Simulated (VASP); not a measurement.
The system is NaWO3.

```xyz
5
Lattice="3.8500 0.0000 0.0000 0.0000 3.8500 0.0000 0.0000 0.0000 3.8500" Properties=species:S:1:pos:R:3 pbc="T T T"
Na    0.0000    0.0000    0.0000
W     1.9250    1.9250    1.9250
O     0.0000    1.9250    1.9250
O     1.9250    1.9250    0.0000
O     1.9250    0.0000    1.9250
```

Base run:

- Program: VASP 6.6.1
- Functional: LDA
- Potentials or basis: VASP PAW LDA potentials, release 64 (Na_pv, W_sv, O)
- Cutoff: 600 eV
- k mesh: 5 × 5 × 5
- Occupations: gaussian, width 0.05 eV
- Spin: collinear spin
- Starting moments: [0.0, 0.09, 0.01, 0.01, 0.01] μB
- Hubbard terms: W d U = 1.0 eV

Its results: pressure 2.5 GPa; site moments Na -0.00; W +0.14; O +0.01 μB.

Problem. The run is repeated on the same cell with these changes: moments at the start from [0.0, 0.09, 0.01, 0.01, 0.01] to [0.0, 0.33, 0.03, 0.03, 0.03]; fixed moment from none to 0.75 μB. What comes out?

Solution. Pressure 3.2 GPa; site moments Na +0.00; W +0.56; O +0.02 μB.

Caveats: the cell stands under pressure (at least some runs); the total moment is fixed, so each spin has its own Fermi level and the state may be an excited one (at least some runs).

Run times: of two timed runs behind this (LDA+U single point; inputs of 5 atoms), the shorter took 28 s of wall time and the longer 57 s, on one MPI rank of Intel Xeon (Emerald Rapids). Launch command: `mpirun -np 1 vasp_std > vasp.out`. The hosts were shared with other jobs.
